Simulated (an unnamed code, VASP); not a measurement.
# C5F in VASP and in the unnamed code

```xyz
12
Lattice="2.5255 0.0000 0.0000 -1.2627 2.1871 0.0000 0.0000 0.0000 25.2837" Properties=species:S:1:pos:R:3 pbc="T T T"
C     2.5255    0.0000    8.2647
C     1.2627    0.7290    8.7704
C     1.2627    0.7290   10.3220
C     0.0000    1.4581   10.8377
C     0.0000    1.4581   12.3841
C     0.0000    0.0000   12.8997
C     0.0000    0.0000   14.4461
C     1.2627    0.7290   14.9618
C     1.2627    0.7290   16.5134
C     0.0000    1.4581   17.0190
F     0.0000    1.4581   18.3885
F     2.5255    0.0000    6.8952
```

Alike in both runs: functional PBE; k mesh 12 × 12 × 1; occupations gaussian, width 0.03 eV; no spin polarisation.

The unnamed code relaxed the structure, and its values are those at the end. VASP's run is a single point on that final structure, the one shown.

|  | VASP | unnamed code |
| --- | --- | --- |
| version | VASP 6.6.1 | unnamed code |
| potentials or method | VASP PAW PBE potentials, release 64 (C, F), cutoff 520 eV | scalar-relativistic, plane waves, PAW |
| valence electrons in the cell | 54 | 54 |

```tsv
	VASP	unnamed code	unnamed code less VASP
gap on the k mesh at the Fermi level (eV)	4.43	4.45	+0.017
least direct gap on the mesh (eV)	4.67	4.69	+0.020
rms of the force components (eV/Å)	0.122	0.000	-0.1219
```

One of these differences is far larger than is usual between the two programs; its cause wasn't traced. The unnamed code's warnings: structure snapped to symmetry, xc potential rough in thin density.

Cost of the runs:

- unnamed code: 19 s of wall time on 2 threads of an Intel Xeon 6975P-C (Granite Rapids), started by `dft run input.yaml --threads 2 --pin off --max-ram 5120MiB --backend cpu --events-out ev --progress --plain --runs-dir out`.

Each run was timed once on a shared host, so it is rough. The unnamed code's time covers its whole relaxation, of 6 steps. The unnamed code was a development build.
